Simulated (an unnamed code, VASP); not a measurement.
SiO2: VASP beside the unnamed code

File INCAR:

```
PREC     = Accurate       # precision mode
ENCUT    = 600            # plane-wave cutoff, eV
EDIFF    = 1E-7           # SCF threshold, eV
ISMEAR   = 0              # smearing method
SIGMA    = 0.1            # smearing width, eV
LREAL    = False          # projectors in reciprocal space
LASPH    = True           # aspherical terms in the spheres
NELM     = 60             # most SCF steps
ALGO     = Normal         # electronic algorithm
ISIF     = 3              # what is computed and relaxed
LWAVE    = False          # write WAVECAR
LCHARG   = False          # write CHGCAR
GGA      = PE             # functional
IVDW     = 12             # dispersion correction
IBRION   = 2              # ionic algorithm
NSW      = 90             # ionic steps
EDIFFG   = -0.04          # ionic threshold
```

Contents of KPOINTS:

```
Automatic mesh
0
Gamma
  6 6 4
```

POSCAR

```
SiO2
1.0
    3.1579194900      0.0000000000      0.0000000000
   -1.5789597400      2.7348385000      0.0000000000
    0.0000000000      0.0000000000      5.4632092600
Si O
1 2
Direct
    0.0000000000      0.0000000000      0.5000000000
    0.3333333300      0.6666666700      0.7380906100
    0.6666666700      0.3333333300      0.2619093900
```

Input for the unnamed code:

```yaml
crystal:
  lattice:
    - [3.15791949, 0.0, 0.0]
    - [-1.57895974, 2.7348385, 0.0]
    - [0.0, 0.0, 5.46320926]
  atoms:
    - { symbol: Si, position: [0.0, 0.0, 0.5] }
    - { symbol: O, position: [0.33333333, 0.66666667, 0.73809061] }
    - { symbol: O, position: [0.66666667, 0.33333333, 0.26190939] }
basis:
  ecutwfc: 420
kpoints:
  mp_grid: { grid: [6, 6, 4] }
hamiltonian:
  xc: pbe
  dispersion: d3bj
scf:
  occupations: { method: gaussian, width: 0.1 }
  lower_state_search: "off"
output:
  forces: true
  stress: true
  eigenvalues: true
relax:
  adjacent_minimum: "off"
  f_tol: 0.04
  max_steps: 70
  cell: { stress_tol: 0.4 }
```

Alike in both runs: task relaxation of cell and atoms; functional PBE; dispersion D3(BJ); k mesh 6 × 6 × 4; occupations gaussian, width 0.1 eV; no spin polarisation.

|  | VASP | unnamed code |
| --- | --- | --- |
| version | VASP 6.6.1 | unnamed code |
| potentials or method | VASP PAW PBE potentials, release 64 (Si, O), cutoff 600 eV | scalar-relativistic, plane waves, PAW |
| valence electrons in the cell | 16 | 16 |

The unnamed code gave:

```
gap on the k mesh at the Fermi level, each at its own relaxed structure (eV)  : 6.16
relaxed volume (Å³/atom)                                                      : 9.62
relaxed length of the cell vector where the two differ most in proportion (Å) : 4.617
```

Task: Which values does VASP return?

Result: gap on the k mesh at the Fermi level, each at its own relaxed structure (eV): 6.04; relaxed volume (Å³/atom): 9.40; relaxed length of the cell vector where the two differ most in proportion (Å): 4.501.

The unnamed code's warnings: dispersion switch in reach.

Noted on VASP's run: the volume moved by over 15 %.

How long it took:

- unnamed code: 8.9 s of wall time on 1 thread of an Intel Xeon Platinum 8488C (Sapphire Rapids), started by `dft run input.yaml --threads 1 --pin off --max-ram 2560MiB --backend cpu --events-out ev --progress --plain --runs-dir out`.

Each time is that of a single run on a host shared with other jobs, which can slow it. The unnamed code's time covers its whole relaxation, of 12 steps. The unnamed code was a development build.
